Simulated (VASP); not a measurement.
# Ge in VASP: notebook, part 2 of 2

VASP 6.6.1. The steps go on from the part before.

**5. Single point, PBE+D3(BJ) (layers slid over each other)**

Input file INCAR:

```
  ALGO = Normal
  DIPOL = 0.5 0.5 0.377
  EDIFF = 1E-6
  ENCUT = 520
  GGA = PE
  IDIPOL = 3
  ISIF = 2
  ISMEAR = 0
  IVDW = 12
  LASPH = T
  LCHARG = T
  LDIPOL = T
  LELF = T
  LREAL = F
  LVACPOTAV = T
  LVHAR = T
  LWAVE = F
  NBANDS = 36
  NELM = 80
  PREC = Accurate
  SIGMA = 0.1
```

Input file KPOINTS:

```
k-points
0
Gamma
  9 9 1
```

Input file POSCAR:

```
Ge
1.0
    4.0226895311      0.0000000000      0.0000000000
   -2.0113447656      3.4837513255      0.0000000000
    0.0000000000      0.0000000000     18.8685220517
Ge
4
Direct
    0.3333333333      0.6666666667      0.2747571332
    0.6666666667      0.3333333333      0.2384924472
    0.0000000000      1.4444444444      0.5150653573
    0.3333333333      1.1111111111      0.4788006714
```

Potentials or basis: VASP PAW PBE potentials, release 64 (Ge_d).

Started as:

```bash
cat potpaw_PBE.64/Ge_d/POTCAR > POTCAR
mpirun -np 1 vasp_std > vasp.out
```

OUTCAR:

```text
EDIFF = 1E-6
   ENCUT = 520
   GGA = PE
   ISIF = 2
   ISMEAR = 0
   IVDW = 12
   LASPH = T
   LREAL = F
   NELM = 80
   PREC = Accurate
 IVDW          = 12

 ion  position               nearest neighbor table
   1  0.333  0.667  0.275-   2 2.42   2 2.42   2 2.42
   2  0.667  0.333  0.238-   1 2.42   1 2.42   1 2.42
   3  0.000  0.444  0.515-   4 2.42   4 2.42   4 2.42
   4  0.333  0.111  0.479-   3 2.42   3 2.42   3 2.42

  LATTYP: Found a hexagonal cell.
 ALAT       =     4.0226895311
 C/A-ratio  =     4.6905240650

  Lattice vectors:

 A1 = (   4.0226895311,   0.0000000000,   0.0000000000)
 A2 = (  -2.0113447656,   3.4837513255,   0.0000000000)
 A3 = (   0.0000000000,   0.0000000000,  18.8685220517)

Analysis of symmetry for initial positions (statically):
=====================================================================
 Subroutine PRICEL returns:
 Original cell was already a primitive cell.

 Routine SETGRP: Setting up the symmetry group for a
 hexagonal supercell.

 Subroutine GETGRP returns: Found  2 space group operations
 (whereof  1 operations were pure point group operations)
 out of a pool of 24 trial point group operations.
[... 177 lines left out ...]
 cond. band min:      -1.1249274104   @ k =   0.3333   0.3333   0.0000
 fundamental gap:      0.4673696946
 Fermi energy:        -1.3591801012

 k-point     1 :       0.0000    0.0000    0.0000
  band No.  band energies     occupation
      1     -25.8567      2.00000
      2     -25.8567      2.00000
      3     -25.8566      2.00000
      4     -25.8565      2.00000
      5     -25.8065      2.00000
      6     -25.8063      2.00000
[... 925 lines left out ...]
     35       4.4670      0.00000
     36       4.9156      0.00000

 [... further k-points ...]

------------------------ aborting loop because EDIFF is reached ----------------------------------------

 Edisp (eV)   -0.80558

 E8    (eV) :    -0.3700

  FORCE on cell =-STRESS in cart. coord.  units (eV):
  Direction    XX          YY          ZZ          XY          YZ          ZX
  --------------------------------------------------------------------------------------
  -------------------------------------------------------------------------------------
  Total      -0.22332    -0.23634    -0.64404     0.03975    -0.09449    -0.01127
  in kB      -1.35311    -1.43199    -3.90232     0.24085    -0.57255    -0.06829
  external pressure =       -2.23 kB  Pullay stress =        0.00 kB

 VOLUME and BASIS-vectors are now :
 -----------------------------------------------------------------------------
  energy-cutoff  :      520.00
  volume of cell :      264.42
      direct lattice vectors                 reciprocal lattice vectors
     4.022689531  0.000000000  0.000000000     0.248589903  0.143523447  0.000000000
    -2.011344766  3.483751326  0.000000000     0.000000000  0.287046895  0.000000000
     0.000000000  0.000000000 18.868522052     0.000000000  0.000000000  0.052998322

 POSITION                                       TOTAL-FORCE (eV/Angst)
 -----------------------------------------------------------------------------------
     -0.00000      2.32250      5.18426        -0.012483      0.014439      0.139270
      2.01134      1.16125      4.50000         0.011410      0.007306      0.010277
     -0.89393      1.54833      9.71852        -0.011410     -0.007306     -0.010277
      1.11741      0.38708      9.03426         0.012483     -0.014439     -0.139270
 -----------------------------------------------------------------------------------
    total drift:                                0.000142     -0.000246     -0.000206

  FREE ENERGIE OF THE ION-ELECTRON SYSTEM (eV)
  ---------------------------------------------------
  free  energy   TOTEN  =       -16.9920629876 eV

  energy  without entropy=      -16.9920506915  energy(sigma->0) =      -16.99205684

 vacuum level on the upper side and lower side of the slab         3.135         3.135
```

OSZICAR:

```text
N       E                     dE             d eps       ncg     rms          rms(c)
DAV:   1     0.492137601823E+03    0.49214E+03   -0.29730E+04  3452   0.268E+03
DAV:   2     0.636331053755E+02   -0.42850E+03   -0.41971E+03  3320   0.682E+02
DAV:   3    -0.124845832645E+02   -0.76118E+02   -0.75345E+02  4192   0.191E+02
[... 12 lines left out ...]
DAV:  16    -0.161863152781E+02   -0.99958E-04   -0.41956E-06  2608   0.841E-02    0.287E-03
DAV:  17    -0.161864373195E+02   -0.12204E-03   -0.79427E-06  2428   0.104E-01    0.133E-03
DAV:  18    -0.161864668210E+02   -0.29501E-04   -0.21220E-06  2244   0.354E-02    0.761E-04
DAV:  19    -0.161864783342E+02   -0.11513E-04   -0.16175E-06  2360   0.163E-02    0.392E-04
DAV:  20    -0.161864792362E+02   -0.90204E-06   -0.43957E-07  2336   0.162E-02
   1 F= -.16992063E+02 E0= -.16992057E+02  d E =-.122961E-04
```

Run time: 9.5 min. Hardware: 1 thread of Intel Xeon Platinum 8488C (Sapphire Rapids), shared host; peak memory 0.52 GiB.

What came out:

```
Free energy                : -16.9921 eV
Largest force              : 0.141 eV/Å
Band gap on the k mesh     : 0.47 eV
Dispersion energy per atom : -0.201 eV
```

Forces on the atoms (eV/Å):
```
Ge  -0.012  0.014  0.139
Ge   0.011  0.007  0.010
Ge  -0.011 -0.007 -0.010
Ge   0.012 -0.014 -0.139
```

Caveat: the cell differs from its parent crystal (layers slid over each other).

**6. Single point, PBE+D3(BJ) (layers slid over each other)**

Input file INCAR:

```
ALGO = Normal ; DIPOL = 0.5 0.5 0.377
EDIFF = 1E-7 ; ENCUT = 520
GGA = PE ; IDIPOL = 3
ISIF = 2 ; ISMEAR = 0
IVDW = 12 ; LASPH = T
LCHARG = F ; LDIPOL = T
LREAL = F ; LWAVE = F
NBANDS = 36 ; NELM = 80
PREC = Accurate ; SIGMA = 0.1
```

KPOINTS is that of step 5.

POSCAR: that of step 5 with these lines changed.

```diff
@@ -10,3 +10,3 @@
     0.6666666667      0.3333333333      0.2384924472
-    0.0000000000      1.4444444444      0.5150653573
-    0.3333333333      1.1111111111      0.4788006714
+    0.2222222222      1.6666666667      0.5150653573
+    0.5555555556      1.3333333333      0.4788006714
```

Potentials or basis: VASP PAW PBE potentials, release 64 (Ge_d).

Started as:

```bash
cat potpaw_PBE.64/Ge_d/POTCAR > POTCAR
mpirun -np 1 vasp_std > vasp.out
```

Run time: 5 min. Hardware: 1 thread of Intel Xeon 6975P-C (Granite Rapids), shared host; peak memory 0.53 GiB.

Results (log left out):

```yaml
Free_energy: -16.9778 eV
Largest_force: 0.117 eV/Å
Band_gap_on_the_k_mesh: 0.54 eV (least direct gap 0.61 eV)
Dispersion_energy_per_atom: -0.201 eV
```

Forces on the atoms (eV/Å):
```
Ge   0.015 -0.008  0.116
Ge   0.012  0.000 -0.008
Ge  -0.012  0.000  0.008
Ge  -0.015  0.008 -0.116
```

Levels at points of the mesh, in eV from the valence-band top:
```tsv
k point	band 25	band 26	band 27	band 28	band 29	band 30	band 31	band 32
(0.00, 0.00, 0.00)	-0.17	-0.16	-0.11	-0.10	0.82	0.94	2.35	3.63
```

Caveat: the cell differs from its parent crystal (layers slid over each other).

**7. Overview**

| cell | gap on the mesh (eV) | largest force (eV/Å) |
| --- | --- | --- |
| as given, atomic positions A | 0.32 | 0.18 |
| as given, atomic positions B | 0.09 | 0.26 |
| as given, atomic positions C | 0.20 | 0.23 |
| as given, atomic positions D | 0.47 | 0.14 |
| as given, atomic positions E | 0.54 | 0.12 |

Alike in all rows: task single point; level PBE+D3(BJ); potentials or basis VASP PAW PBE potentials, release 64 (Ge_d); no spin polarisation; k mesh 9 × 9 × 1; cutoff (eV) 520; smearing gaussian 0.1 eV.

Total energies depend on the potentials used, so only differences within one code and one set of settings carry meaning.
